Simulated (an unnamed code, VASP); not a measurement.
# Two plane-wave programs on Te

Contents of INCAR:

```
  ALGO = Normal
  EDIFF = 1E-7
  ENCUT = 520
  GGA = PS
  ISIF = 2
  ISMEAR = 0
  LASPH = T
  LCHARG = F
  LREAL = F
  LWAVE = F
  NBANDS = 9
  NELM = 60
  PREC = Accurate
  SIGMA = 0.15
```

KPOINTS

```
k-points
0
Gamma
  15 15 15
```

File POSCAR:

```
Te
1.0
    2.2105459988      1.2762593275      1.8909010473
   -2.2105459988      1.2762593275      1.8909010473
    0.0000000000     -2.5525186549      1.8909010474
Te
1
Direct
    0.5000000000      0.5000000000      0.5000000000
```

Input for the unnamed code:

```yaml
crystal:
  lattice:
    - [2.2105459988, 1.2762593275, 1.8909010473]
    - [-2.2105459988, 1.2762593275, 1.8909010473]
    - [0.0, -2.5525186549, 1.8909010474]
  atoms:
    - { symbol: Te, position: [0.5, 0.5, 0.5] }
basis:
  ecutwfc: 420
kpoints:
  mp_grid: { grid: [15, 15, 15] }
hamiltonian:
  xc: pbesol
  pseudopotentials: { kind: paw }
scf:
  occupations: { method: gaussian, width: 0.15 }
output:
  forces: true
  stress: true
  eigenvalues: true
```

Alike in both runs: task single point; functional PBEsol; k mesh 15 × 15 × 15; occupations gaussian, width 0.15 eV; no spin polarisation.

|  | VASP | unnamed code |
| --- | --- | --- |
| version | VASP 6.6.1 | unnamed code |
| potentials or method | VASP PAW PBE potentials, release 64 (Te) | scalar-relativistic, plane waves, PAW |
| plane-wave cutoff (eV) | 520 | 420 |
| valence electrons in the cell | 6 | 16 |

VASP gave:

- gap on the k mesh at the Fermi level (eV): none
- pressure (GPa): -1.4
- traceless stress, the component that is largest in VASP (GPa): -0.17

Problem. What did the unnamed code give for the same quantities?

Solution. gap on the k mesh at the Fermi level (eV): none; pressure (GPa): -1.5; traceless stress, the component that is largest in VASP (GPa): -0.18.

VASP's potentials were made for PBE, not for PBEsol. A gap of «none» marks a metal or a gap that the smearing closes. VASP's potentials hold 6 valence electrons a cell and the unnamed code's 16, so a difference there can come from the potentials and not from the codes.

Spin-orbit coupling is off throughout.

Cost of the runs:

|  | unnamed code | VASP |
| --- | --- | --- |
| wall time | 12 s | not given |
| run on | 1 thread | 1 core |
| processor | Arm Neoverse N1 | Intel Xeon 6975P-C (Granite Rapids) |
| launch command | `dft run input.yaml --threads 1 --pin off --max-ram 2048MiB --backend cpu --events-out ev --progress --plain --runs-dir out` | `mpirun -np 1 vasp_std > vasp.out` |

Each time is that of a single run on a host shared with other jobs, which can slow it. A run may also have computed things that aren't shown. The unnamed code was a development build.
